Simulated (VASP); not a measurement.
The system is OC3ClH7, in a box.

```
O C Cl H
1.0
    15.18937    0.00000    0.00000
     0.00000   15.68937    0.00000
     0.00000    0.00000   16.18937
O C Cl H
1 3 1 7
Direct
  0.56760 0.62494 0.55324
  0.55636 0.55377 0.49950
  0.47579 0.49978 0.52151
  0.46966 0.42117 0.46714
  0.37333 0.35865 0.49062
  0.51652 0.66165 0.54751
  0.61684 0.51587 0.50611
  0.55259 0.57449 0.43430
  0.41551 0.53810 0.51419
  0.47984 0.48093 0.58676
  0.46482 0.43774 0.40149
  0.52631 0.37880 0.47592
```

Base run:

| Property | Result |
| --- | --- |
| Program | VASP 6.6.1 |
| Functional | PBEsol |
| Potentials or basis | VASP PAW PBE potentials, release 64 (O, C, Cl, H) |
| Cutoff | 520 eV |
| k mesh | 1 × 1 × 1 |
| Occupations | gaussian, width 0.005 eV |
| Spin | no spin polarisation |

Its results: gap between the frontier levels 5.62 eV; largest force 0.372 eV/Å.

Task: The run is repeated on the same cell with these changes: functional from PBEsol to RPBE. What comes out?

Result: Gap between the frontier levels 5.51 eV; largest force 0.420 eV/Å.

Caveats: the PAW data sets were made with another functional, which shifts forces and pressure a little.

Wall times with 12 atoms in the input: RPBE single point, 4.5 min; PBEsol single point, 5.7 min. They ran on one MPI rank of Intel Xeon 8481C. Launch command: `mpirun -np 1 vasp_gam > vasp.out`. Each time covers all that its run computed. The hosts were shared with other jobs, which can slow a run.
